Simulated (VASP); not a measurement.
# ZnS (F-43m) in VASP: single point with r2SCAN

Aim: the single point of ZnS with r2SCAN.

All numbers are computed with VASP 6.6.1; they aren't measurements. Logs are shortened: lines on timing, memory, paths and dates and some standing lists are left out, and cuts for length are marked.

### 1 The cell of the first run

The structure is cubic, space group F-43m (No. 216). The conventional cell has a = 5.390 Å, b = 5.390 Å, c = 5.390 Å, α = 90.00°, β = 90.00°, γ = 90.00°. Within 3.1 Å of Zn (site symmetry -43m) lie 4 S at 2.33 Å. Within 3.1 Å of S (site symmetry -43m) lie 4 Zn at 2.33 Å.

### 2 Single point, r2SCAN

POSCAR reads:

```
ZnS
1.0
    0.0000000000      2.6951573265      2.6951573265
    2.6951573265      0.0000000000      2.6951573265
    2.6951573265      2.6951573265      0.0000000000
Zn S
1 1
Direct
    0.0000000000      0.0000000000      0.0000000000
    0.2500000000      0.2500000000      0.2500000000
```

INCAR.step1 reads:

```
ALGO = Normal
EDIFF = 1E-5
ENCUT = 550
GGA = PE
GGA_COMPAT = False
ISMEAR = 0
LASPH = True
LCHARG = False
LREAL = False
LWAVE = True
NBANDS = 16
NELM = 120
PREC = Accurate
SIGMA = 0.02
```

INCAR.step2 reads:

```
ALGO = Normal
EDIFF = 1E-6
ENCUT = 550
GGA_COMPAT = False
ISIF = 2
ISMEAR = 0
ISTART = 1
LASPH = True
LCHARG = False
LMIXTAU = True
LREAL = False
LWAVE = False
METAGGA = R2SCAN
NBANDS = 16
NELM = 120
PREC = Accurate
SIGMA = 0.02
```

KPOINTS reads:

```
k-points
0
Gamma
  8 8 8
```

Potentials or basis: VASP PAW PBE potentials, release 64 (Zn, S).

Started as:

```sh
$ cat potpaw_PBE.64/Zn/POTCAR potpaw_PBE.64/S/POTCAR > POTCAR
$ cp INCAR.step1 INCAR
$ mpirun -np 1 vasp_std > vasp.out
$ cp INCAR.step2 INCAR
$ mpirun -np 1 vasp_std > vasp.out
```

OUTCAR:

```text
EDIFF = 1E-6
   ENCUT = 550
   ISIF = 2
   ISMEAR = 0
   ISTART = 1
   LASPH = True
   LREAL = False
   METAGGA = R2SCAN
   NELM = 120
   PREC = Accurate

 ion  position               nearest neighbor table
   1  0.000  0.000  0.000-   2 2.33   2 2.33   2 2.33   2 2.33
   2  0.250  0.250  0.250-   1 2.33   1 2.33   1 2.33   1 2.33

  LATTYP: Found a face centered cubic cell.
 ALAT       =     5.3903146530

  Lattice vectors:

 A1 = (   0.0000000000,   2.6951573265,   2.6951573265)
 A2 = (   2.6951573265,   0.0000000000,   2.6951573265)
 A3 = (   2.6951573265,   2.6951573265,   0.0000000000)

Analysis of symmetry for initial positions (statically):
=====================================================================
 Subroutine PRICEL returns:
 Original cell was already a primitive cell.

 Routine SETGRP: Setting up the symmetry group for a
 face centered cubic supercell.

 Subroutine GETGRP returns: Found 24 space group operations
 (whereof 24 operations were pure point group operations)
 out of a pool of 48 trial point group operations.

The static configuration has the point symmetry T_d .

Analysis of symmetry for dynamics (positions and initial velocities):
=====================================================================
 Subroutine PRICEL returns:
 Original cell was already a primitive cell.

 Routine SETGRP: Setting up the symmetry group for a
 face centered cubic supercell.

 Subroutine GETGRP returns: Found 24 space group operations
 (whereof 24 operations were pure point group operations)
 out of a pool of 48 trial point group operations.

The dynamic configuration has the point symmetry T_d .

 Subroutine INISYM returns: Found 24 space group operations
 (whereof 24 operations are pure point group operations),
 and found     1 'primitive' translations

----------------------------------------------------------------------------------------

                                     Primitive cell

  volume of cell :      39.1546

  direct lattice vectors                    reciprocal lattice vectors
     0.000000000  2.695157326  2.695157326    -0.185517927  0.185517927  0.185517927
     2.695157326  0.000000000  2.695157326     0.185517927 -0.185517927  0.185517927
     2.695157326  2.695157326  0.000000000     0.185517927  0.185517927 -0.185517927

  length of vectors
     3.811528044  3.811528044  3.811528044     0.321326475  0.321326475  0.321326475

  position of ions in fractional coordinates (direct lattice)
     0.000000000  0.000000000  0.000000000
     0.250000000  0.250000000  0.250000000

  ion indices of the primitive-cell ions
   primitive index   ion index
                 1           1
                 2           2

----------------------------------------------------------------------------------------

 KPOINTS: k-points

Automatic generation of k-mesh.
 Grid dimensions read from file:
 generate k-points for:    8    8    8

 Generating k-lattice:

  Cartesian coordinates                     Fractional coordinates (reciprocal lattice)
    -0.023189741  0.023189741  0.023189741     0.125000000  0.000000000  0.000000000
     0.023189741 -0.023189741  0.023189741     0.000000000  0.125000000  0.000000000
     0.023189741  0.023189741 -0.023189741     0.000000000  0.000000000  0.125000000

  Length of vectors
     0.040165809  0.040165809  0.040165809

  Shift w.r.t. Gamma in fractional coordinates (k-lattice)
     0.000000000  0.000000000  0.000000000

 Subroutine IBZKPT returns following result:
 ===========================================

 Found     29 irreducible k-points:

 Following reciprocal coordinates:
            Coordinates               Weight
  0.000000  0.000000  0.000000      1.000000
  0.125000  0.000000  0.000000      8.000000
  0.250000  0.000000  0.000000      8.000000
  0.375000  0.000000  0.000000      8.000000
  0.500000  0.000000  0.000000      4.000000
  0.125000  0.125000  0.000000      6.000000
[... 16 lines left out ...]
  0.500000  0.250000  0.125000     48.000000
 -0.375000  0.250000  0.125000     24.000000
 [... further k-points ...]
   k-points           NKPTS =     29   k-points in BZ     NKDIM =     29   number of bands    NBANDS=     16
   number of dos      NEDOS =    301   number of ions     NIONS =      2
   total plane-waves  NPLWV =  27000
   dimension x,y,z NGX =    30 NGY =   30 NGZ =   30
   dimension x,y,z NGXF=    60 NGYF=   60 NGZF=   60
   ions per type =               1   1
   NGX,Y,Z   is equivalent  to a cutoff of  13.08, 13.08, 13.08 a.u.
   NGXF,Y,Z  is equivalent  to a cutoff of  26.17, 26.17, 26.17 a.u.
 SYSTEM =  unknown system
   PREC   = accura    normal or accurate (medium, high low for compatibility)
   ISTART =      1    job   : 0-new  1-cont  2-samecut
   ICHARG =      0    charge: 1-file 2-atom 10-const
   ISPIN  =      1    spin polarized calculation?
   LNONCOLLINEAR =      F non collinear calculations
   LSORBIT =      F    spin-orbit coupling
   LASPH  =      T    aspherical Exc in radial PAW
   ENCUT  =  550.0 eV  40.42 Ry    6.36 a.u.   7.29  7.29  7.29*2*pi/ulx,y,z
   NELM   =    120;   NELMIN=  2; NELMDL=  0     # of ELM steps
   EDIFF  = 0.1E-05   stopping-criterion for ELM
   LREAL  =      F    real-space projection
   EDIFFG = 0.1E-04   stopping-criterion for IOM
   NSW    =      0    number of steps for IOM
   IBRION =     -1    ionic relax: 0-MD 1-quasi-New 2-CG
   NFREE  =      0    steps in history (QN), initial steepest desc. (CG)
   ISIF   =      2    stress and relaxation
   ISYM   =      2    0-nonsym 1-usesym 2-fastsym
   POTIM  = 0.5000    time-step for ionic-motion
   TEBEG  =    0.0;   TEEND  =   0.0 temperature during run
   PSTRESS=    0.0 pullay stress
   NELECT =      18.0000    total number of electrons
   NUPDOWN=      -1.0000    fix difference up-down
   EMIN   =  10.00;   EMAX   =-10.00  energy-range for DOS
   EFERMI =   0.00;   METHOD = LEGACY
   ISMEAR =     0;   SIGMA  =   0.02  broadening in eV -4-tet -1-fermi 0-gaus
   EFERMI_NEDOS =   21; number of points for ismear=-14 and -15
   IALGO  =     38    algorithm
   IMIX   =      4    mixing-type and parameters
     AMIX     =   0.40;   BMIX     =  1.00
     AMIX_MAG =   1.60;   BMIX_MAG =  1.00
  volume/ion in A,a.u.               =      19.58       132.11
  Fermi-wavevector in a.u.,A,eV,Ry     =   1.263489  2.387648 21.720409  1.596405
  Thomas-Fermi vector in A             =   2.396843
   LORBIT       =      0    0 simple, 1 ext, 2 COOP (PROOUT), +10 PAW based schemes
   METAGGA = R2SCAN    functional components
   LHFCALC =     F    Hartree Fock is set to
   AEXX    =    0.0000 exact exchange contribution
   IVDW    =     0    specifies the selected vdW correction
   LEPSILON=     F    determine dielectric tensor
   LRPA    =     F    only Hartree local field effects (RPA)
 non-spin polarized calculation
 Gauss-broadening in eV      SIGMA  =   0.02
  energy-cutoff  :      550.00
  volume of cell :       39.15
 maximum number of plane-waves:      1162
 NGX is ok and might be reduce to    30

 number of electron      18.0000017 magnetization

 Free energy of the ion-electron system (eV)
  ---------------------------------------------------
  ext. energy  EPLUGINS =         0.00000000
  ---------------------------------------------------
  free energy    TOTEN  =       -18.86636235 eV

  energy without entropy =      -18.86636235  energy(sigma->0) =      -18.86636235

 E-fermi :   2.0714     XC(G=0): -10.3227

 val. band max:        1.9025079270   @ k =   0.0000   0.0000   0.0000
 cond. band min:       4.6127636476   @ k =   0.0000   0.0000   0.0000
 fundamental gap:      2.7102557206
 Fermi energy:         2.0714092421

 k-point     1 :       0.0000    0.0000    0.0000
  band No.  band energies     occupation
      1     -11.8277      2.00000
      2      -4.6271      2.00000
      3      -4.6271      2.00000
      4      -4.6271      2.00000
      5      -4.0718      2.00000
      6      -4.0718      2.00000
[... 8 lines left out ...]
     15      14.2152      0.00000
     16      14.4883      0.00000

 k-point     2 :       0.1250    0.0000    0.0000
  band No.  band energies     occupation
      1     -11.7067      2.00000
      2      -4.6241      2.00000
      3      -4.6046      2.00000
      4      -4.6046      2.00000
      5      -4.0734      2.00000
      6      -4.0734      2.00000
[... 8 lines left out ...]
     15      13.6017      0.00000
     16      15.2883      0.00000

 k-point     3 :       0.2500    0.0000    0.0000
  band No.  band energies     occupation
      1     -11.3908      2.00000
      2      -4.5704      2.00000
      3      -4.5547      2.00000
      4      -4.5547      2.00000
      5      -4.0702      2.00000
      6      -4.0702      2.00000
[... 8 lines left out ...]
     15      13.4117      0.00000
     16      14.7186      0.00000

 k-point     4 :       0.3750    0.0000    0.0000
  band No.  band energies     occupation
      1     -11.0326      2.00000
      2      -4.5138      2.00000
      3      -4.5138      2.00000
      4      -4.3388      2.00000
      5      -4.0535      2.00000
      6      -4.0535      2.00000
[... 8 lines left out ...]
     15      14.6029      0.00000
     16      14.6029      0.00000
[... 324 lines left out ...]
 k-point    22 :       0.3750    0.2500    0.1250
  band No.  band energies     occupation
      1     -11.1432      2.00000
      2      -4.5941      2.00000
      3      -4.4834      2.00000
      4      -4.4558      2.00000
      5      -4.0955      2.00000
      6      -4.0327      2.00000
[... 8 lines left out ...]
     15      15.3569      0.00000
     16      17.7431      0.00000

 k-point    23 :       0.5000    0.2500    0.1250
  band No.  band energies     occupation
      1     -10.8438      2.00000
      2      -4.5027      2.00000
      3      -4.4480      2.00000
      4      -4.2910      2.00000
      5      -4.0541      2.00000
      6      -4.0025      2.00000
[... 8 lines left out ...]
     15      16.4579      0.00000
     16      16.9754      0.00000

 k-point    24 :      -0.3750    0.2500    0.1250
  band No.  band energies     occupation
      1     -10.7098      2.00000
      2      -4.4849      2.00000
      3      -4.4256      2.00000
      4      -4.1321      2.00000
      5      -4.0604      2.00000
      6      -3.8025      2.00000
[... 8 lines left out ...]
     15      16.0816      0.00000
     16      16.9500      0.00000

 [... further k-points ...]

------------------------ aborting loop because EDIFF is reached ----------------------------------------

  FORCE on cell =-STRESS in cart. coord.  units (eV):
  Direction    XX          YY          ZZ          XY          YZ          ZX
  --------------------------------------------------------------------------------------
  -------------------------------------------------------------------------------------
  Total       -0.0157206     -0.0157206     -0.0157206      0.0000000      0.0000000     -0.0000000
  in kB       -0.6432770     -0.6432770     -0.6432770      0.0000000      0.0000000     -0.0000000
  external PRESSURE =      -0.6432770 kB  Pullay stress =       0.0000000 kB

 VOLUME and BASIS-vectors are now :
 -----------------------------------------------------------------------------
  energy-cutoff  :      550.00
  volume of cell :       39.15
      direct lattice vectors                 reciprocal lattice vectors
     0.000000000  2.695157326  2.695157326    -0.185517927  0.185517927  0.185517927
     2.695157326  0.000000000  2.695157326     0.185517927 -0.185517927  0.185517927
     2.695157326  2.695157326  0.000000000     0.185517927  0.185517927 -0.185517927

 POSITION                                       TOTAL-FORCE (eV/Angst)
 -----------------------------------------------------------------------------------
      0.00000      0.00000      0.00000         0.000000      0.000000      0.000000
      1.34758      1.34758      1.34758        -0.000000     -0.000000     -0.000000
 -----------------------------------------------------------------------------------
    total drift:                               -0.000001     -0.000001     -0.000001

  FREE ENERGIE OF THE ION-ELECTRON SYSTEM (eV)
  ---------------------------------------------------
  free  energy   TOTEN  =       -18.8663623495 eV

  energy  without entropy=      -18.8663623495  energy(sigma->0) =      -18.86636235
```

It took 82 s on 1 thread of Intel Xeon 8481C, shared host; peak memory 0.18 GiB.

Results:

| Quantity | Value |
| --- | --- |
| Free energy | -18.8664 eV |
| Pressure | -0.1 GPa |
| Band gap on the k mesh | 2.71 eV |

Caveat: the PAW data sets were made with another functional, which shifts forces and pressure a little.
